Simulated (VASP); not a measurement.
As2Se: relaxation of cell and atoms with PBE

As2Se:

```
CELL_PARAMETERS angstrom
3.60364 0.00000 0.00000
-1.80182 3.12085 0.00000
0.00000 0.00000 5.47018
ATOMIC_POSITIONS crystal
As 0.33333 0.66667 0.24977
As 0.66667 0.33333 0.75023
Se 0.00000 0.00000 0.50000
```

The cell was generated, and may not be a known phase.

```json
{"Program": "VASP 6.6.1", "Task": "relaxation of cell and atoms", "Functional": "PBE", "Potentials or basis": "VASP PAW PBE potentials, release 64 (As, Se)", "Cutoff": "500 eV", "k mesh": "6 × 6 × 4", "Occupations": "gaussian, width 0.2 eV", "Spin": "no spin polarisation", "Dipole correction": "no", "Further INCAR settings": "ALGO = Normal; EDIFF = 1e-07; IBRION = 2; EDIFFG = -0.08; NSW = 36; ISIF = 3"}
```

```
Relaxed volume                        : 21.23 Å³/atom
Relaxed cell                          : a = 3.913 Å, b = 3.913 Å, c = 4.803 Å, α = 90.00°, β = 90.00°, γ = 120.00°
Space group after relaxing (to 0.1 Å) : P-3m1 (No. 164)
Pressure after relaxing               : 0.1 GPa
Largest force after relaxing          : 0.052 eV/Å
Band gap on the k mesh                : zero (bands 8 and 9 overlap by 4.28 eV)
```

Forces in eV/Å, atoms in the order of the input:
```
As   0.000  0.000 -0.052
As   0.000  0.000  0.052
Se   0.000  0.000  0.000
```

Stress tensor (GPa, compression positive):
```
 0.28  0.00  0.00
 0.00  0.28  0.00
 0.00  0.00 -0.27
```

Final structure:
```xyz
3
Lattice="3.9133 0.0000 0.0000 -1.9567 3.3890 0.0000 0.0000 0.0000 4.8032" Properties=species:S:1:pos:R:3 pbc="T T T"
As    0.0000    2.2594    0.7186
As    1.9567    1.1297    4.0846
Se    0.0000    0.0000    2.4016
```

Levels at points of the mesh, in eV from the Fermi level:
```csv
k point,band 5,band 6,band 7,band 8,band 9,band 10,band 11,band 12
"(0.00, 0.00, 0.00)",-2.23,-1.56,-1.56,-1.43,-0.65,3.01,3.29,3.29
"(0.50, 0.00, 0.00)",-4.35,-3.89,-3.67,0.37,1.43,1.89,2.19,3.14
"(0.00, 0.00, 0.50)",-2.34,-2.34,-0.36,-0.36,0.75,0.99,0.99,1.04
"(0.50, 0.00, 0.50)",-3.03,-2.84,-2.76,-2.16,1.77,3.40,4.73,5.24
```

Run time: 4.9 min on 1 thread of Intel Xeon 8481C (shared host), peak memory 0.19 GiB.

Caveat: the relaxation stopped at a loose force limit of 0.08 eV/Å, so its end isn't a converged minimum.
